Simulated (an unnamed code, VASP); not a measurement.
**Two plane-wave programs on Ir3O**

```
Ir O
1.0
     4.97251    0.00000    0.00000
    -2.48626    4.30632    0.00000
     0.00000    0.00000    4.59021
Ir O
6 2
Direct
  0.00000 0.66057 0.50000
  0.00000 0.33943 0.00000
  0.66057 0.66057 0.00000
  0.66057 0.00000 0.50000
  0.33943 0.33943 0.50000
  0.33943 0.00000 0.00000
  0.66667 0.33333 0.75000
  0.33333 0.66667 0.25000
```

Alike in both runs: task relaxation of cell and atoms; functional PBE; k mesh 6 × 6 × 4; occupations gaussian, width 0.1 eV; no spin polarisation.

|  | VASP | unnamed code |
| --- | --- | --- |
| version | VASP 6.6.1 | unnamed code |
| potentials or method | VASP PAW PBE potentials, release 64 (Ir, O) | scalar-relativistic, plane waves, PAW |
| plane-wave cutoff (eV) | 600 | 420 |
| valence electrons in the cell | 66 | 114 |

```csv
,VASP,unnamed code,unnamed code less VASP
"gap on the k mesh at the Fermi level, each at its own relaxed structure (eV)",none,none,-
relaxed volume (Å³/atom),14.12,14.09,-0.037
relaxed length of the cell vector where the two differ most in proportion (Å),4.475,4.468,-0.0069
```

A gap of «none» marks a metal or a gap that the smearing closes. VASP's potentials hold 66 valence electrons a cell and the unnamed code's 114, so a difference there can come from the potentials and not from the codes.

Neither program's run includes spin-orbit coupling.

Time and hardware:

|  | VASP | unnamed code |
| --- | --- | --- |
| wall time | not given | 51 s |
| run on | 1 core | 2 threads |
| processor | Intel Xeon 6975P-C (Granite Rapids) | AMD EPYC 7R43 (Zen 3) |
| launch command | `mpirun -np 1 vasp_std > vasp.out` | `dft run input.yaml --threads 2 --pin off --max-ram 5120MiB --backend cpu --events-out ev --progress --plain --runs-dir out` |

Each run was timed once on a shared host, so it is rough. The unnamed code's time covers its whole relaxation, of 10 steps. The unnamed code was a development build.
